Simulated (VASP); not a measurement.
Set up this calculation in VASP 6.6.1, as the native input.

* Task: single point
* Functional: LDA
* Potentials or basis: VASP PAW LDA potentials, release 64 (Hf_pv, B)
* Cutoff: 500 eV
* k mesh: 6 × 6 × 6
* Occupations: gaussian, width 0.1 eV
* Spin: no spin polarisation
* Dipole correction: no
* Further INCAR settings: ALGO = Normal; EDIFF = 1e-06; NBANDS = 15

The structure of HfB2 lies in POSCAR:

```
HfB2
1.0
    3.1400000000      0.0000000000      0.0000000000
   -1.5700000000      2.7193197679      0.0000000000
    0.0000000000      0.0000000000      3.4800000000
Hf B
1 2
Direct
    0.0000000000      0.0000000000      0.0000000000
    0.3333333333      0.6666666667      0.5000000000
    0.6666666667      0.3333333333      0.5000000000
```

The input as run:

INCAR

```
SYSTEM = HfB2
PREC = Accurate ; ENCUT = 500
EDIFF = 1E-6 ; ISMEAR = 0
SIGMA = 0.1 ; LREAL = .False.
LASPH = .True. ; NELM = 120
ALGO = Normal ; ISIF = 2
LWAVE = .False. ; LCHARG = .False.
GGA = CA ; NBANDS = 15
GGA_COMPAT = .False.
```

KPOINTS

```
Automatic mesh
0
Gamma
  6 6 6
  0 0 0
```

Potentials or basis: VASP PAW LDA potentials, release 64 (Hf_pv, B).

Launch:

```sh
$ cat potpaw_LDA.64/Hf_pv/POTCAR potpaw_LDA.64/B/POTCAR > POTCAR
$ mpirun -np 1 vasp_std > vasp.out
```

Results of the run:

| Quantity | Value |
| --- | --- |
| Pressure | -9.5 GPa |
| Band gap on the k mesh | zero (bands 8 and 9 overlap by 1.14 eV) |

Caveat: the k points lie up to 0.39 Å⁻¹ apart, too coarse for converged energies and pressures of a metal; spin-orbit coupling is left out, which moves the levels of the heavy elements.

It took 10 s on 1 thread of Intel Xeon 8259CL, with other jobs on the host, peak memory 0.13 GiB.
